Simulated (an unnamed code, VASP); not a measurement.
One calculation of WSe, two programs

File POSCAR:

```
WSe
1.0
    3.5107168453      0.0000000000      0.0000000000
    0.0000000000      3.5107168453      0.0000000000
    0.0000000000      0.0000000000      3.5107168453
W Se
1 1
Direct
    0.0000000000      0.0000000000      0.0000000000
    0.5000000000      0.5000000000      0.5000000000
```

INCAR.step1

```
SYSTEM = WSe
  PREC = Accurate
  ENCUT = 600
  ISMEAR = 0
  SIGMA = 0.1
  LREAL = .FALSE.
  LASPH = .TRUE.
  NELM = 150
  ISPIN = 2
  MAGMOM = 1.84 -0.19
  LMAXMIX = 4
  GGA = PE
  ALGO = Normal
  EDIFF = 1E-4
  LWAVE = .TRUE.
  LCHARG = .FALSE.
```

INCAR.step2

```
SYSTEM = WSe
  PREC = Accurate
  ENCUT = 600
  EDIFF = 1E-6
  ISMEAR = 0
  SIGMA = 0.1
  LREAL = .FALSE.
  LASPH = .TRUE.
  NELM = 150
  ALGO = Normal
  ISIF = 3
  LWAVE = .FALSE.
  LCHARG = .FALSE.
  ISPIN = 2
  MAGMOM = 1.84 -0.19
  LORBIT = 11
  LMAXMIX = 4
  METAGGA = R2SCAN
  LMIXTAU = .TRUE.
  IBRION = 2
  NSW = 90
  EDIFFG = -0.04
  ISTART = 1
```

File KPOINTS:

```
Automatic mesh
0
G
  6 6 6
  0 0 0
```

Input for the unnamed code:

```yaml
crystal:
  lattice:
    - [3.5107168453, 0.0, 0.0]
    - [0.0, 3.5107168453, 0.0]
    - [0.0, 0.0, 3.5107168453]
  atoms:
    - { symbol: W, position: [0.0, 0.0, 0.0], spin: 1.84 }
    - { symbol: Se, position: [0.5, 0.5, 0.5], spin: -0.19 }
basis:
  ecutwfc: 500
kpoints:
  mp_grid: { grid: [6, 6, 6] }
hamiltonian:
  xc: r2scan
scf:
  occupations: { method: gaussian, width: 0.1 }
  lower_state_search: "off"
output:
  forces: true
  stress: true
  eigenvalues: true
  populations: true
magnetization:
  spin_polarized: true
relax:
  adjacent_minimum: "off"
  f_tol: 0.04
  max_steps: 70
  cell: { stress_tol: 0.4 }
```

Alike in both runs: task relaxation of cell and atoms; functional r2SCAN; k mesh 6 × 6 × 6; occupations gaussian, width 0.1 eV; collinear spin.

|  | VASP | unnamed code |
| --- | --- | --- |
| version | VASP 6.6.1 | unnamed code |
| potentials or method | VASP PAW PBE potentials, release 64 (W_sv, Se), cutoff 600 eV | scalar-relativistic, plane waves, PAW |
| valence electrons in the cell | 20 | 30 |

|  | VASP | unnamed code | unnamed code less VASP |
| --- | --- | --- | --- |
| gap on the k mesh at the Fermi level, each at its own relaxed structure (eV) | none | none | - |
| net moment per atom (μB) | 0.00 | 0.00 | 0.000 |
| relaxed volume (Å³/atom) | 15.39 | 15.34 | -0.046 |
| relaxed cell length with the largest relative difference (Å) | 3.134 | 3.131 | -0.0031 |

VASP's potentials were made for PBE, not for r2SCAN. A gap of «none» marks a metal or a gap that the smearing closes. VASP's potentials hold 20 valence electrons a cell and the unnamed code's 30, so a difference there can come from the potentials and not from the codes. The unnamed code's warnings: seeded moment not kept.

Spin-orbit coupling is off throughout. Noted on VASP's run: the volume moved by over 15 %.

Time and hardware:

|  | unnamed code | VASP |
| --- | --- | --- |
| wall time | 29 s | not given |
| run on | 1 thread | 1 core |
| processor | Intel Xeon 6975P-C (Granite Rapids) | Intel Xeon 6975P-C (Granite Rapids) |
| launch command | `dft run input.yaml --threads 1 --pin off --max-ram 2560MiB --backend cpu --events-out ev --progress --plain --runs-dir out` | `mpirun -np 1 vasp_std > vasp.out` |

Each time is that of a single run on a shared host, so it is rough. The unnamed code's time covers its whole relaxation, of 7 steps. The unnamed code was a development build. These times show the scale of the cost.
